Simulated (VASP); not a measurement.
# Na (Pm-3m) in VASP: a series of runs

Runs on Na. Level: PBEsol. Tasks: single point.

All numbers are computed with VASP 6.6.1; they aren't measurements. Logs are shortened: lines on timing, memory, paths and dates and some standing lists are left out, and cuts for length are marked.

## Step 1: The cell of the first run

It takes space group Pm-3m (No. 221, cubic). Conventional cell: a = 2.472 Å, b = 2.472 Å, c = 2.472 Å, α = 90.00°, β = 90.00°, γ = 90.00°. Within 3.3 Å of Na (site symmetry m-3m) lie 6 Na at 2.47 Å.

This isn't the form of Na at room conditions, which is bcc.

## Step 2: Single point, PBEsol

Input file INCAR:

```
ALGO     = Normal         # electronic algorithm
EDIFF    = 1E-6           # SCF threshold, eV
ENCUT    = 500            # plane-wave cutoff, eV
GGA      = PS             # functional
GGA_COMPAT= F            
ISIF     = 2              # what is computed and relaxed
ISMEAR   = -1             # smearing method
LASPH    = T              # aspherical terms in the spheres
LCHARG   = T              # write CHGCAR
LELF     = T              # ELF
LREAL    = F              # projectors in reciprocal space
LVHAR    = T            
LWAVE    = F              # write WAVECAR
NBANDS   = 10             # bands
NELM     = 120            # most SCF steps
PREC     = Accurate       # precision mode
SIGMA    = 0.05           # smearing width, eV
```

Input file KPOINTS:

```
k-points
0
Gamma
  15 15 15
```

Input file POSCAR:

```
Na
1.0
    2.4720539256      0.0000000000      0.0000000000
    0.0000000000      2.4720539256      0.0000000000
    0.0000000000      0.0000000000      2.4720539256
Na
1
Direct
    0.0000000000      0.0000000000      0.0000000000
```

Potentials or basis: VASP PAW PBE potentials, release 64 (Na_pv).

Command:

```bash
cat potpaw_PBE.64/Na_pv/POTCAR > POTCAR
mpirun -np 1 vasp_std > vasp.out
```

OUTCAR:

```text
EDIFF = 1E-6
   ENCUT = 500
   GGA = PS
   ISIF = 2
   ISMEAR = -1
   LASPH = T
   LREAL = F
   NELM = 120
   PREC = Accurate

 ion  position               nearest neighbor table
   1  0.000  0.000  0.000-

  LATTYP: Found a simple cubic cell.
 ALAT       =     2.4720539256

  Lattice vectors:

 A1 = (   2.4720539256,   0.0000000000,   0.0000000000)
 A2 = (   0.0000000000,   2.4720539256,   0.0000000000)
 A3 = (   0.0000000000,   0.0000000000,   2.4720539256)

Analysis of symmetry for initial positions (statically):
=====================================================================
 Subroutine PRICEL returns:
 Original cell was already a primitive cell.

 Routine SETGRP: Setting up the symmetry group for a
 simple cubic supercell.

 Subroutine GETGRP returns: Found 48 space group operations
 (whereof 48 operations were pure point group operations)
 out of a pool of 48 trial point group operations.

The static configuration has the point symmetry O_h .

Analysis of symmetry for dynamics (positions and initial velocities):
=====================================================================
 Subroutine PRICEL returns:
 Original cell was already a primitive cell.

 Routine SETGRP: Setting up the symmetry group for a
 simple cubic supercell.

 Subroutine GETGRP returns: Found 48 space group operations
 (whereof 48 operations were pure point group operations)
 out of a pool of 48 trial point group operations.

The dynamic configuration has the point symmetry O_h .

 Subroutine INISYM returns: Found 48 space group operations
 (whereof 48 operations are pure point group operations),
 and found     1 'primitive' translations

----------------------------------------------------------------------------------------

                                     Primitive cell

  volume of cell :      15.1068

  direct lattice vectors                    reciprocal lattice vectors
     2.472053926  0.000000000  0.000000000     0.404521920  0.000000000  0.000000000
     0.000000000  2.472053926  0.000000000     0.000000000  0.404521920  0.000000000
     0.000000000  0.000000000  2.472053926     0.000000000  0.000000000  0.404521920

  length of vectors
     2.472053926  2.472053926  2.472053926     0.404521920  0.404521920  0.404521920

  position of ions in fractional coordinates (direct lattice)
     0.000000000  0.000000000  0.000000000

  ion indices of the primitive-cell ions
   primitive index   ion index
                 1           1

----------------------------------------------------------------------------------------

 KPOINTS: k-points

Automatic generation of k-mesh.
 Grid dimensions read from file:
 generate k-points for:   15   15   15

 Generating k-lattice:

  Cartesian coordinates                     Fractional coordinates (reciprocal lattice)
     0.026968128  0.000000000  0.000000000     0.066666667  0.000000000  0.000000000
     0.000000000  0.026968128  0.000000000     0.000000000  0.066666667  0.000000000
     0.000000000  0.000000000  0.026968128     0.000000000  0.000000000  0.066666667

  Length of vectors
     0.026968128  0.026968128  0.026968128

  Shift w.r.t. Gamma in fractional coordinates (k-lattice)
     0.000000000  0.000000000  0.000000000

 Subroutine IBZKPT returns following result:
 ===========================================

 Found    120 irreducible k-points:

 Following reciprocal coordinates:
            Coordinates               Weight
  0.000000  0.000000  0.000000      1.000000
  0.066667  0.000000  0.000000      6.000000
  0.133333  0.000000  0.000000      6.000000
  0.200000  0.000000  0.000000      6.000000
  0.266667  0.000000  0.000000      6.000000
  0.333333  0.000000  0.000000      6.000000
[... 16 lines left out ...]
  0.266667  0.200000  0.000000     24.000000
  0.333333  0.200000  0.000000     24.000000
 [... further k-points ...]
   k-points           NKPTS =    120   k-points in BZ     NKDIM =    120   number of bands    NBANDS=     10
   number of dos      NEDOS =    301   number of ions     NIONS =      1
   total plane-waves  NPLWV =   5832
   dimension x,y,z NGX =    18 NGY =   18 NGZ =   18
   dimension x,y,z NGXF=    36 NGYF=   36 NGZF=   36
   ions per type =               1
   NGX,Y,Z   is equivalent  to a cutoff of  12.11, 12.11, 12.11 a.u.
   NGXF,Y,Z  is equivalent  to a cutoff of  24.21, 24.21, 24.21 a.u.
 SYSTEM =  unknown system
   PREC   = accura    normal or accurate (medium, high low for compatibility)
   ISTART =      0    job   : 0-new  1-cont  2-samecut
   ICHARG =      2    charge: 1-file 2-atom 10-const
   ISPIN  =      1    spin polarized calculation?
   LNONCOLLINEAR =      F non collinear calculations
   LSORBIT =      F    spin-orbit coupling
   LASPH  =      T    aspherical Exc in radial PAW
   ENCUT  =  500.0 eV  36.75 Ry    6.06 a.u.   4.51  4.51  4.51*2*pi/ulx,y,z
   NELM   =    120;   NELMIN=  2; NELMDL= -5     # of ELM steps
   EDIFF  = 0.1E-05   stopping-criterion for ELM
   LREAL  =      F    real-space projection
   EDIFFG = 0.1E-04   stopping-criterion for IOM
   NSW    =      0    number of steps for IOM
   IBRION =     -1    ionic relax: 0-MD 1-quasi-New 2-CG
   NFREE  =      0    steps in history (QN), initial steepest desc. (CG)
   ISIF   =      2    stress and relaxation
   ISYM   =      2    0-nonsym 1-usesym 2-fastsym
   POTIM  = 0.5000    time-step for ionic-motion
   TEBEG  =    0.0;   TEEND  =   0.0 temperature during run
   PSTRESS=    0.0 pullay stress
   NELECT =       7.0000    total number of electrons
   NUPDOWN=      -1.0000    fix difference up-down
   EMIN   =  10.00;   EMAX   =-10.00  energy-range for DOS
   EFERMI =   0.00;   METHOD = LEGACY
   ISMEAR =    -1;   SIGMA  =   0.05  broadening in eV -4-tet -1-fermi 0-gaus
   EFERMI_NEDOS =   21; number of points for ismear=-14 and -15
   IALGO  =     38    algorithm
   IMIX   =      4    mixing-type and parameters
     AMIX     =   0.40;   BMIX     =  1.00
     AMIX_MAG =   1.60;   BMIX_MAG =  1.00
  volume/ion in A,a.u.               =      15.11       101.95
  Fermi-wavevector in a.u.,A,eV,Ry     =   1.266824  2.393950 21.835211  1.604843
  Thomas-Fermi vector in A             =   2.400004
   LORBIT       =      0    0 simple, 1 ext, 2 COOP (PROOUT), +10 PAW based schemes
   GGA     = PS    functional components
   LHFCALC =     F    Hartree Fock is set to
   AEXX    =    0.0000 exact exchange contribution
   IVDW    =     0    specifies the selected vdW correction
   LEPSILON=     F    determine dielectric tensor
   LRPA    =     F    only Hartree local field effects (RPA)
 non-spin polarized calculation
  energy-cutoff  :      500.00
  volume of cell :       15.11
 maximum number of plane-waves:       397
 NGX is ok and might be reduce to    18

 number of electron       7.0000010 magnetization

 Free energy of the ion-electron system (eV)
  ---------------------------------------------------
  ext. energy  EPLUGINS =         0.00000000
  ---------------------------------------------------
  free energy    TOTEN  =        -0.07428038 eV

  energy without entropy =       -0.07152727  energy(sigma->0) =       -0.07290383

 E-fermi :   4.6185     XC(G=0):  -9.4950

 val. band max:        4.5650139512   @ k =   0.4000   0.2667   0.0667
 cond. band min:       4.6674454480   @ k =   0.4000   0.2000   0.2000
 fundamental gap:      0.1024314968
 Fermi energy:         4.6184796104

 k-point     1 :       0.0000    0.0000    0.0000
  band No.  band energies     occupation
      1     -20.6589      2.00000
      2     -20.6589      2.00000
      3     -20.6589      2.00000
      4      -1.0135      2.00000
      5      17.5953      0.00000
      6      17.5953      0.00000
      7      22.8417      0.00000
      8      22.8417      0.00000
      9      22.8417      0.00000
     10      29.7537      0.00000

 k-point     2 :       0.0667    0.0000    0.0000
  band No.  band energies     occupation
      1     -20.6940      2.00000
      2     -20.6560      2.00000
      3     -20.6560      2.00000
      4      -0.8917      2.00000
      5      16.8797      0.00000
      6      17.6982      0.00000
      7      22.8903      0.00000
      8      22.8903      0.00000
      9      23.2873      0.00000
     10      30.2845      0.00000

 k-point     3 :       0.1333    0.0000    0.0000
  band No.  band energies     occupation
      1     -20.7925      2.00000
      2     -20.6477      2.00000
      3     -20.6477      2.00000
      4      -0.5308      2.00000
      5      15.2767      0.00000
      6      18.0055      0.00000
      7      23.0341      0.00000
      8      23.0341      0.00000
      9      24.1836      0.00000
     10      31.7580      0.00000

 k-point     4 :       0.2000    0.0000    0.0000
  band No.  band energies     occupation
      1     -20.9352      2.00000
      2     -20.6354      2.00000
      3     -20.6354      2.00000
      4       0.0570      2.00000
      5      13.3847      0.00000
      6      18.5123      0.00000
      7      23.2656      0.00000
      8      23.2656      0.00000
      9      25.1679      0.00000
     10      33.8893      0.00000
[... 222 lines left out ...]
 k-point    22 :       0.2000    0.2000    0.0000
  band No.  band energies     occupation
      1     -20.9261      2.00000
      2     -20.8742      2.00000
      3     -20.6127      2.00000
      4       1.0697      2.00000
      5      13.6359      0.00000
      6      15.0339      0.00000
      7      22.6333      0.00000
      8      23.7997      0.00000
      9      28.3670      0.00000
     10      30.2316      0.00000

 k-point    23 :       0.2667    0.2000    0.0000
  band No.  band energies     occupation
      1     -21.0586      2.00000
      2     -20.8751      2.00000
      3     -20.5990      2.00000
      4       1.8260      2.00000
      5      12.2186      0.00000
      6      15.1198      0.00000
      7      22.5985      0.00000
      8      24.1853      0.00000
      9      27.1298      0.00000
     10      31.5881      0.00000

 k-point    24 :       0.3333    0.2000    0.0000
  band No.  band energies     occupation
      1     -21.2012      2.00000
      2     -20.8574      2.00000
      3     -20.5860      2.00000
      4       2.7598      2.00000
      5      10.4282      0.00000
      6      15.8156      0.00000
      7      21.9847      0.00000
      8      24.6305      0.00000
      9      26.8522      0.00000
     10      31.1127      0.00000

 [... further k-points ...]
[... 5 lines left out ...]
  --------------------------------------------------------------------------------------
  -------------------------------------------------------------------------------------
  Total        3.2918803      3.2918803      3.2918803     -0.0000000      0.0000000     -0.0000000
  in kB      349.1248788    349.1248788    349.1248788     -0.0000000      0.0000000     -0.0000000
  external PRESSURE =     349.1248788 kB  Pullay stress =       0.0000000 kB

 VOLUME and BASIS-vectors are now :
 -----------------------------------------------------------------------------
  energy-cutoff  :      500.00
  volume of cell :       15.11
      direct lattice vectors                 reciprocal lattice vectors
     2.472053926  0.000000000  0.000000000     0.404521920  0.000000000  0.000000000
     0.000000000  2.472053926  0.000000000     0.000000000  0.404521920  0.000000000
     0.000000000  0.000000000  2.472053926     0.000000000  0.000000000  0.404521920

 POSITION                                       TOTAL-FORCE (eV/Angst)
 -----------------------------------------------------------------------------------
      0.00000      0.00000      0.00000         0.000000      0.000000      0.000000
 -----------------------------------------------------------------------------------
    total drift:                                0.000000      0.000000      0.000000

  FREE ENERGIE OF THE ION-ELECTRON SYSTEM (eV)
  ---------------------------------------------------
  free  energy   TOTEN  =        -0.0742803813 eV

  energy  without entropy=       -0.0715272689  energy(sigma->0) =       -0.07290383
```

Wall time 4.7 s (1 thread of Intel Xeon 8481C, shared host); peak memory 0.12 GiB.

What came out:

- Free energy: -0.0743 eV
- Pressure: 34.9 GPa
- Band gap on the k mesh: zero (an odd number of electrons rules out a gap without spin polarisation)

Caveat: the cell stands under pressure; the PAW data sets were made with another functional, which shifts forces and pressure a little.

## Step 3: Single point, PBEsol

Input file INCAR:

```
SYSTEM = Na
PREC     = Accurate       ! precision mode
ENCUT    = 500            ! plane-wave cutoff, eV
EDIFF    = 1E-6           ! SCF threshold, eV
ISMEAR   = -1             ! smearing method
SIGMA    = 0.05           ! smearing width, eV
LREAL    = .FALSE.        ! projectors in reciprocal space
LASPH    = .TRUE.         ! aspherical terms in the spheres
NELM     = 120            ! most SCF steps
ALGO     = Normal         ! electronic algorithm
ISIF     = 2              ! what is computed and relaxed
LWAVE    = .FALSE.        ! write WAVECAR
LCHARG   = .FALSE.        ! write CHGCAR
GGA      = PS             ! functional
NBANDS   = 10             ! bands
GGA_COMPAT= .FALSE.
```

Input file KPOINTS:

```
regular mesh
0
G
  15 15 15
  0 0 0
```

Input file POSCAR:

```
Na
1.0
    2.4722827739      0.0000000000      0.0000000000
    0.0000000000      2.4722827739      0.0000000000
    0.0000000000      0.0000000000      2.4722827739
Na
1
Direct
    0.0000000000      0.0000000000      0.0000000000
```

Potentials or basis: VASP PAW PBE potentials, release 64 (Na_pv).

Command:

```bash
cat potpaw_PBE.64/Na_pv/POTCAR > POTCAR
mpirun -np 1 vasp_std > vasp.out
```

Wall time 8.6 s (1 thread of Intel Xeon 8481C, shared host); peak memory 0.12 GiB.

Results (log left out):

| Property | Result |
| --- | --- |
| Free energy | -0.0752 eV |
| Pressure | 34.9 GPa |
| Band gap on the k mesh | zero (an odd number of electrons rules out a gap without spin polarisation) |

Levels at points of the mesh, in eV from the Fermi level:
```csv
k point,band 1,band 2,band 3,band 4,band 5,band 6,band 7,band 8
"(0.00, 0.00, 0.00)",-25.28,-25.28,-25.28,-5.63,12.98,12.98,18.22,18.22
```

Caveat: the cell stands under pressure; the PAW data sets were made with another functional, which shifts forces and pressure a little.

The gap in the log of VASP goes by the Fermi energy; the results here count the filled bands.